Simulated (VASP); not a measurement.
# ZrB2 (P6/mmm) in VASP: a series of runs

The runs below take ZrB2 through single point, with r2SCAN.

All numbers are computed with VASP 6.6.1; they aren't measurements. Logs are shortened: lines on timing, memory, paths and dates and some standing lists are left out, and cuts for length are marked.

**1. The cell of the first run**

It takes space group P6/mmm (No. 191, hexagonal). The conventional cell has a = 3.096 Å, b = 3.096 Å, c = 3.461 Å, α = 90.00°, β = 90.00°, γ = 120.00°. Zr (site symmetry 6/mmm) has 12 B at 2.49 Å and 6 Zr at 3.10 Å within 3.3 Å. Within 2.5 Å of B (site symmetry -6m2) lie 3 B at 1.79 Å and 6 Zr at 2.49 Å.

**2. Single point, r2SCAN**

Contents of POSCAR:

```
ZrB2
1.0
    3.0955312735      0.0000000000      0.0000000000
   -1.5477656368      2.6808087211      0.0000000000
    0.0000000000      0.0000000000      3.4610705880
Zr B
1 2
Direct
    0.0000000000      0.0000000000      0.0000000000
    0.6666666667      0.3333333333      0.5000000000
    0.3333333333      0.6666666667      0.5000000000
```

Contents of INCAR.step1:

```
SYSTEM = ZrB2
  PREC = Accurate
  ENCUT = 520
  ISMEAR = -1
  SIGMA = 0.05
  LREAL = .FALSE.
  LASPH = .TRUE.
  NELM = 80
  NBANDS = 16
  GGA = PE
  ALGO = Normal
  EDIFF = 1E-4
  LWAVE = .TRUE.
  LCHARG = .FALSE.
```

Contents of INCAR.step2:

```
SYSTEM = ZrB2
  PREC = Accurate
  ENCUT = 520
  EDIFF = 1E-6
  ISMEAR = -1
  SIGMA = 0.05
  LREAL = .FALSE.
  LASPH = .TRUE.
  NELM = 80
  ALGO = Normal
  ISIF = 2
  LWAVE = .FALSE.
  LCHARG = .FALSE.
  METAGGA = R2SCAN
  LMIXTAU = .TRUE.
  NBANDS = 16
  ISTART = 1
```

Contents of KPOINTS:

```
Automatic mesh
0
G
  10 10 8
  0 0 0
```

Potentials or basis: VASP PAW PBE potentials, release 64 (Zr_sv, B).

Run with:

```console
> cat potpaw_PBE.64/Zr_sv/POTCAR potpaw_PBE.64/B/POTCAR > POTCAR
> cp INCAR.step1 INCAR
> mpirun -np 1 vasp_std > vasp.out
> cp INCAR.step2 INCAR
> mpirun -np 1 vasp_std > vasp.out
```

OUTCAR:

```text
SYSTEM = ZrB2
   PREC = Accurate
   ENCUT = 520
   EDIFF = 1E-6
   ISMEAR = -1
   LREAL = .FALSE.
   LASPH = .TRUE.
   NELM = 80
   ISIF = 2
   METAGGA = R2SCAN
   ISTART = 1

 ion  position               nearest neighbor table
   1  0.000  0.000  0.000-   2 2.49   3 2.49   2 2.49   3 2.49   2 2.49   2 2.49   3 2.49   3 2.49
                             2 2.49   2 2.49   3 2.49   3 2.49
   2  0.667  0.333  0.500-   3 1.79   3 1.79   3 1.79   1 2.49   1 2.49   1 2.49   1 2.49   1 2.49
                             1 2.49
   3  0.333  0.667  0.500-   2 1.79   2 1.79   2 1.79   1 2.49   1 2.49   1 2.49   1 2.49   1 2.49
                             1 2.49

  LATTYP: Found a hexagonal cell.
 ALAT       =     3.0955312735
 C/A-ratio  =     1.1180861320

  Lattice vectors:

 A1 = (   3.0955312735,   0.0000000000,   0.0000000000)
 A2 = (  -1.5477656368,   2.6808087211,   0.0000000000)
 A3 = (   0.0000000000,   0.0000000000,   3.4610705880)

Analysis of symmetry for initial positions (statically):
=====================================================================
 Subroutine PRICEL returns:
 Original cell was already a primitive cell.

 Routine SETGRP: Setting up the symmetry group for a
 hexagonal supercell.

 Subroutine GETGRP returns: Found 24 space group operations
 (whereof 24 operations were pure point group operations)
 out of a pool of 24 trial point group operations.

The static configuration has the point symmetry D_6h.

Analysis of symmetry for dynamics (positions and initial velocities):
=====================================================================
 Subroutine PRICEL returns:
 Original cell was already a primitive cell.

 Routine SETGRP: Setting up the symmetry group for a
 hexagonal supercell.

 Subroutine GETGRP returns: Found 24 space group operations
 (whereof 24 operations were pure point group operations)
 out of a pool of 24 trial point group operations.

The dynamic configuration has the point symmetry D_6h.

 Subroutine INISYM returns: Found 24 space group operations
 (whereof 24 operations are pure point group operations),
 and found     1 'primitive' translations

----------------------------------------------------------------------------------------

                                     Primitive cell

  volume of cell :      28.7218

[... 82 lines left out ...]
   ISTART =      1    job   : 0-new  1-cont  2-samecut
   ICHARG =      0    charge: 1-file 2-atom 10-const
   ISPIN  =      1    spin polarized calculation?
   LNONCOLLINEAR =      F non collinear calculations
   LSORBIT =      F    spin-orbit coupling
   LASPH  =      T    aspherical Exc in radial PAW
   ENCUT  =  520.0 eV  38.22 Ry    6.18 a.u.   5.76  5.76  6.44*2*pi/ulx,y,z
   NELM   =     80;   NELMIN=  2; NELMDL=  0     # of ELM steps
   EDIFF  = 0.1E-05   stopping-criterion for ELM
   LREAL  =      F    real-space projection
   EDIFFG = 0.1E-04   stopping-criterion for IOM
   NSW    =      0    number of steps for IOM
   IBRION =     -1    ionic relax: 0-MD 1-quasi-New 2-CG
   NFREE  =      0    steps in history (QN), initial steepest desc. (CG)
   ISIF   =      2    stress and relaxation
   ISYM   =      2    0-nonsym 1-usesym 2-fastsym
   POTIM  = 0.5000    time-step for ionic-motion
   TEBEG  =    0.0;   TEEND  =   0.0 temperature during run
   PSTRESS=    0.0 pullay stress
   NELECT =      18.0000    total number of electrons
   NUPDOWN=      -1.0000    fix difference up-down
   EMIN   =  10.00;   EMAX   =-10.00  energy-range for DOS
   EFERMI =   0.00;   METHOD = LEGACY
   ISMEAR =    -1;   SIGMA  =   0.05  broadening in eV -4-tet -1-fermi 0-gaus
   EFERMI_NEDOS =   21; number of points for ismear=-14 and -15
   IALGO  =     38    algorithm
   IMIX   =      4    mixing-type and parameters
     AMIX     =   0.40;   BMIX     =  1.00
     AMIX_MAG =   1.60;   BMIX_MAG =  1.00
  volume/ion in A,a.u.               =       9.57        64.61
  Fermi-wavevector in a.u.,A,eV,Ry     =   1.400969  2.647447 26.704345  1.962714
  Thomas-Fermi vector in A             =   2.523877
   LORBIT       =      0    0 simple, 1 ext, 2 COOP (PROOUT), +10 PAW based schemes
   METAGGA = R2SCAN    functional components
   LHFCALC =     F    Hartree Fock is set to
   AEXX    =    0.0000 exact exchange contribution
   IVDW    =     0    specifies the selected vdW correction
   LEPSILON=     F    determine dielectric tensor
   LRPA    =     F    only Hartree local field effects (RPA)
 non-spin polarized calculation
  energy-cutoff  :      520.00
  volume of cell :       28.72
 maximum number of plane-waves:       786
 NGX is ok and might be reduce to    24

 number of electron      18.0000000 magnetization

 Free energy of the ion-electron system (eV)
  ---------------------------------------------------
  ext. energy  EPLUGINS =         0.00000000
  ---------------------------------------------------
  free energy    TOTEN  =       -40.50664098 eV

  energy without entropy =      -40.50407058  energy(sigma->0) =      -40.50535578

 E-fermi :  11.3202     XC(G=0): -13.7382

 val. band max:       11.2984869033   @ k =   0.2000   0.2000   0.1250
 cond. band min:      11.4914917093   @ k =   0.1000  -0.0000   0.5000
 fundamental gap:      0.1930048060
 Fermi energy:        11.3201601901

 k-point     1 :       0.0000    0.0000    0.0000
  band No.  band energies     occupation
      1     -38.7763      2.00000
      2     -16.3115      2.00000
      3     -15.6206      2.00000
      4     -15.6206      2.00000
      5      -2.5552      2.00000
      6       8.5060      2.00000
[... 433 lines left out ...]
      3     -16.1269      2.00000
      4     -15.9630      2.00000
      5       1.2723      2.00000
      6       2.6261      2.00000
[... 8 lines left out ...]
     15      20.9038      0.00000
     16      22.8017      0.00000

 [... further k-points ...]
[... 5 lines left out ...]
  --------------------------------------------------------------------------------------
  -------------------------------------------------------------------------------------
  Total        3.6131879      3.6131879      3.6140005     -0.0000000      0.0000000      0.0000000
  in kB      201.5531788    201.5531788    201.5985044     -0.0000000      0.0000000      0.0000000
  external PRESSURE =     201.5682873 kB  Pullay stress =       0.0000000 kB

 VOLUME and BASIS-vectors are now :
 -----------------------------------------------------------------------------
  energy-cutoff  :      520.00
  volume of cell :       28.72
      direct lattice vectors                 reciprocal lattice vectors
     3.095531273  0.000000000  0.000000000     0.323046324  0.186510882  0.000000000
    -1.547765637  2.680808721  0.000000000     0.000000000  0.373021765  0.000000000
     0.000000000  0.000000000  3.461070588     0.000000000  0.000000000  0.288927941

 POSITION                                       TOTAL-FORCE (eV/Angst)
 -----------------------------------------------------------------------------------
      0.00000      0.00000      0.00000        -0.000000      0.000000      0.000000
      1.54777      0.89360      1.73054         0.000000      0.000000      0.000000
     -0.00000      1.78721      1.73054        -0.000000      0.000000      0.000000
 -----------------------------------------------------------------------------------
    total drift:                               -0.000000      0.000000      0.000000

  FREE ENERGIE OF THE ION-ELECTRON SYSTEM (eV)
  ---------------------------------------------------
  free  energy   TOTEN  =       -40.5066409782 eV

  energy  without entropy=      -40.5040705775  energy(sigma->0) =      -40.50535578
```

OUTCAR.step1:

```text
SYSTEM = ZrB2
   PREC = Accurate
   ENCUT = 520
   ISMEAR = -1
   LREAL = .FALSE.
   LASPH = .TRUE.
   NELM = 80
[... 683 lines left out ...]
      0.00000      0.00000      0.00000        -0.000000      0.000000      0.000000
      1.54777      0.89360      1.73054        -0.000000      0.000000      0.000000
     -0.00000      1.78721      1.73054         0.000000     -0.000000      0.000000
 -----------------------------------------------------------------------------------
    total drift:                               -0.000000      0.000000      0.000000

  FREE ENERGIE OF THE ION-ELECTRON SYSTEM (eV)
  ---------------------------------------------------
  free  energy   TOTEN  =       -24.8494180714 eV

  energy  without entropy=      -24.8468146952  energy(sigma->0) =      -24.84811638
```

OSZICAR.step1:

```text
N       E                     dE             d eps       ncg     rms          rms(c)
DAV:   1     0.103457619499E+03    0.10346E+03   -0.97572E+03  2240   0.113E+03
DAV:   2    -0.235268240562E+02   -0.12698E+03   -0.12148E+03  2872   0.294E+02
DAV:   3    -0.276007852636E+02   -0.40740E+01   -0.40556E+01  3456   0.445E+01
DAV:   4    -0.276494710902E+02   -0.48686E-01   -0.48673E-01  2712   0.445E+00
DAV:   5    -0.276505043007E+02   -0.10332E-02   -0.10332E-02  3408   0.431E-01    0.249E+01
DAV:   6    -0.249018349819E+02    0.27487E+01   -0.58168E+00  2864   0.169E+01    0.102E+01
DAV:   7    -0.248493822821E+02    0.52453E-01   -0.68467E-01  3128   0.530E+00    0.365E+00
DAV:   8    -0.248546776777E+02   -0.52954E-02   -0.11764E-01  2672   0.283E+00    0.426E-01
DAV:   9    -0.248496959979E+02    0.49817E-02   -0.21866E-02  2696   0.115E+00    0.209E-01
DAV:  10    -0.248494111761E+02    0.28482E-03   -0.15251E-03  2528   0.369E-01    0.412E-02
DAV:  11    -0.248494180714E+02   -0.68952E-05   -0.51403E-05  1592   0.720E-02
   1 F= -.24849418E+02 E0= -.24848116E+02  d E =-.260338E-02
```

It took 1.8 min on 1 thread of Intel Xeon Platinum 8375C at 2.90GHz (Ice Lake), shared host; peak memory 0.17 GiB.

Results:

| Item | Value |
| --- | --- |
| Free energy | -40.5066 eV |
| Pressure | 20.2 GPa |
| Band gap on the k mesh | zero (bands 9 and 10 overlap by 0.97 eV) |

Caveat: the cell stands under pressure; the PAW data sets were made with another functional, which shifts forces and pressure a little.

**3. Single point, r2SCAN**

This run uses another cell than the first one, of 9.90 Å³/atom.

Contents of POSCAR:

```
ZrB2
1.0
    3.1284695048      0.0000000000      0.0000000000
   -1.5642347524      2.7093340662      0.0000000000
    0.0000000000      0.0000000000      3.5040006099
Zr B
1 2
Direct
    0.0000000000      0.0000000000      0.0000000000
    0.6666666667      0.3333333333      0.5000000000
    0.3333333333      0.6666666667      0.5000000000
```

Contents of INCAR.step1:

```
SYSTEM = ZrB2
PREC     = Accurate       ! precision mode
ENCUT    = 520            ! plane-wave cutoff, eV
ISMEAR   = -1             ! smearing method
SIGMA    = 0.05           ! smearing width, eV
LREAL    = .FALSE.        ! projectors in reciprocal space
LASPH    = .TRUE.         ! aspherical terms in the spheres
NELM     = 60             ! most SCF steps
NBANDS   = 16             ! bands
GGA      = PE             ! functional
ALGO     = Normal         ! electronic algorithm
EDIFF    = 1E-4           ! SCF threshold, eV
LWAVE    = .TRUE.         ! write WAVECAR
LCHARG   = .FALSE.        ! write CHGCAR
```

Contents of INCAR.step2:

```
SYSTEM = ZrB2
PREC     = Accurate       ! precision mode
ENCUT    = 520            ! plane-wave cutoff, eV
EDIFF    = 1E-6           ! SCF threshold, eV
ISMEAR   = -1             ! smearing method
SIGMA    = 0.05           ! smearing width, eV
LREAL    = .FALSE.        ! projectors in reciprocal space
LASPH    = .TRUE.         ! aspherical terms in the spheres
NELM     = 60             ! most SCF steps
ALGO     = Normal         ! electronic algorithm
ISIF     = 2              ! what is computed and relaxed
LWAVE    = .FALSE.        ! write WAVECAR
LCHARG   = .FALSE.        ! write CHGCAR
METAGGA  = R2SCAN         ! meta-GGA
LMIXTAU  = .TRUE.       
NBANDS   = 16             ! bands
ISTART   = 1
```

KPOINTS is that of step 2.

Potentials or basis: VASP PAW PBE potentials, release 64 (Zr_sv, B).

Run with:

```console
> cat potpaw_PBE.64/Zr_sv/POTCAR potpaw_PBE.64/B/POTCAR > POTCAR
> cp INCAR.step1 INCAR
> mpirun -np 1 vasp_std > vasp.out
> cp INCAR.step2 INCAR
> mpirun -np 1 vasp_std > vasp.out
```

It took 2 min on 1 thread of Intel Xeon Platinum 8375C at 2.90GHz (Ice Lake), shared host; peak memory 0.17 GiB.

The run converged. Its results:

| Item | Value |
| --- | --- |
| Free energy | -40.5988 eV |
| Pressure | 10.1 GPa |
| Band gap on the k mesh | zero (bands 9 and 10 overlap by 0.95 eV) |

Levels at points of the mesh, in eV from the Fermi level:
| k point | band 7 | band 8 | band 9 | band 10 | band 11 | band 12 |
| --- | --- | --- | --- | --- | --- | --- |
| (0.00, 0.00, 0.00) | -2.74 | -2.69 | -2.55 | 3.86 | 3.86 | 4.66 |
| (0.50, 0.00, 0.00) | -4.22 | -3.25 | -2.81 | 2.42 | 2.62 | 5.49 |
| (0.00, 0.00, 0.50) | -0.96 | -0.96 | 0.50 | 0.50 | 0.96 | 0.96 |
| (0.50, 0.00, 0.50) | -4.92 | -4.43 | -2.09 | 4.19 | 4.50 | 5.88 |

Caveat: the cell stands under pressure; the PAW data sets were made with another functional, which shifts forces and pressure a little.

The gap in the log of VASP goes by the Fermi energy; the results here count the filled bands.